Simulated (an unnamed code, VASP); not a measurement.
# One calculation of CsCl, two programs

INCAR

```
  PREC = Accurate
  ENCUT = 500
  EDIFF = 1E-6
  ISMEAR = 0
  SIGMA = 0.02
  LREAL = False
  LASPH = True
  NELM = 120
  ALGO = Normal
  ISIF = 2
  LWAVE = False
  LCHARG = False
  GGA = PS
  NBANDS = 15
  GGA_COMPAT = False
```

File KPOINTS:

```
regular mesh
0
Gamma
  6 6 6
```

Contents of POSCAR:

```
CsCl
1.0
    4.2147779800      0.0000000000      0.0000000000
    0.0000000000      4.2147779800      0.0000000000
    0.0000000000      0.0000000000      4.2147779800
Cs Cl
1 1
Direct
    0.0000000000      0.0000000000      0.0000000000
    0.5000000000      0.5000000000      0.5000000000
```

Input for the unnamed code:

```yaml
crystal:
  lattice:
    - [4.21477798, 0.0, 0.0]
    - [0.0, 4.21477798, 0.0]
    - [0.0, 0.0, 4.21477798]
  atoms:
    - { symbol: Cs, position: [0.0, 0.0, 0.0] }
    - { symbol: Cl, position: [0.5, 0.5, 0.5] }
basis:
  ecutwfc: 420
kpoints:
  mp_grid: { grid: [6, 6, 6] }
hamiltonian:
  xc: pbesol
scf:
  occupations: { method: gaussian, width: 0.02 }
output:
  forces: true
  stress: true
  eigenvalues: true
```

Alike in both runs: task single point; functional PBEsol; k mesh 6 × 6 × 6; occupations gaussian, width 0.02 eV; no spin polarisation.

|  | VASP | unnamed code |
| --- | --- | --- |
| version | VASP 6.6.1 | unnamed code |
| potentials or method | VASP PAW PBE potentials, release 64 (Cs_sv, Cl), cutoff 500 eV | scalar-relativistic, plane waves, PAW |
| valence electrons in the cell | 16 | 16 |

The unnamed code gave:

| Quantity | Value |
| --- | --- |
| gap on the k mesh at the Fermi level (eV) | 4.78 |
| least direct gap on the mesh (eV) | 4.78 |
| pressure (GPa) | -1.5 |

**Question.** What did VASP give for the same quantities?

**Answer.** gap on the k mesh at the Fermi level (eV): 4.77; least direct gap on the mesh (eV): 4.77; pressure (GPa): -1.5.

VASP's potentials were made for PBE, not for PBEsol.

Spin-orbit coupling is off throughout.
